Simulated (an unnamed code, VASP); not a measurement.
## One calculation of SnTe, two programs

INCAR

```
SYSTEM = SnTe
PREC     = Accurate       ! precision mode
ENCUT    = 600            ! plane-wave cutoff, eV
EDIFF    = 1E-6           ! SCF threshold, eV
ISMEAR   = -1             ! smearing method
SIGMA    = 0.05           ! smearing width, eV
LREAL    = .FALSE.        ! projectors in reciprocal space
LASPH    = .TRUE.         ! aspherical terms in the spheres
NELM     = 60             ! most SCF steps
ALGO     = Normal         ! electronic algorithm
ISIF     = 3              ! what is computed and relaxed
LWAVE    = .FALSE.        ! write WAVECAR
LCHARG   = .FALSE.        ! write CHGCAR
GGA      = PE             ! functional
ALDAC    = 0.0          
AGGAC    = 0.0          
IBRION   = 2              ! ionic algorithm
NSW      = 60             ! ionic steps
EDIFFG   = -0.01          ! ionic threshold
```

File KPOINTS:

```
regular mesh
0
G
  7 7 7
  0 0 0
```

The input POSCAR:

```
SnTe
1.0
    0.0000000000      3.1508500000      3.1508500000
    3.1508500000      0.0000000000      3.1508500000
    3.1508500000      3.1508500000      0.0000000000
Te Sn
1 1
Direct
    0.5000000000      0.5000000000      0.5000000000
    0.0000000000      0.0000000000      0.0000000000
```

The input input.yaml:

```yaml
crystal:
  lattice:
    - [0.0, 3.15085, 3.15085]
    - [3.15085, 0.0, 3.15085]
    - [3.15085, 3.15085, 0.0]
  atoms:
    - { symbol: Te, position: [0.5, 0.5, 0.5] }
    - { symbol: Sn, position: [0.0, 0.0, 0.0] }
hamiltonian:
  xc: { exchange: pbe, correlation: none }
  pseudopotentials: { kind: paw }
kpoints:
  mp_grid: { grid: [7, 7, 7] }
scf:
  occupations: { method: fermi_dirac, width: 0.05 }
output:
  forces: true
  stress: true
  write_density: true
  write_potential: true
  elf: true
  volumetric_format: npy
relax:
  f_tol: 0.01
  max_steps: 40
  cell: { stress_tol: 0.05 }
```

Alike in both runs: task relaxation of cell and atoms; functional PBE exchange alone; k mesh 7 × 7 × 7; occupations fermi-dirac, width 0.05 eV; no spin polarisation.

```csv
,VASP,unnamed code
version,VASP 6.6.1,unnamed code
potentials or method,"VASP PAW PBE potentials, release 64 (Te, Sn_d)",unnamed-code PAW
plane-wave cutoff (eV),600,420
valence electrons in the cell,20,30
```

The unnamed code gave:

```
relaxed volume (Å³/atom)                                     : 40.80
relaxed cell length with the largest relative difference (Å) : 4.869
```

Task: What did VASP give for the same quantities?

Result: Relaxed volume (Å³/atom): 40.88; relaxed cell length with the largest relative difference (Å): 4.872.

VASP's potentials were made for PBE, not for PBE exchange alone. VASP's potentials hold 20 valence electrons a cell and the unnamed code's 30, so a difference there can come from the potentials and not from the codes.

Neither program's run includes spin-orbit coupling. Noted on VASP's run: the volume moved by over 15 %. Noted on the unnamed code's run: the volume moved by over 15 %; the plane-wave basis is chosen anew once the cell has moved, so the energies of steps on either side of that aren't comparable.

Cost of the runs:

- unnamed code: 9.9 s of wall time on 2 threads of an Arm Neoverse N1, started by `dft run input.yaml --threads 2 --pin off --max-ram 5120MiB --backend cpu --events-out ev --progress --plain --runs-dir out`.

Each run was timed once on a shared host, so it is rough. The unnamed code's time covers its whole relaxation, of 6 steps. The unnamed code was a development build. These times show the scale of the cost.
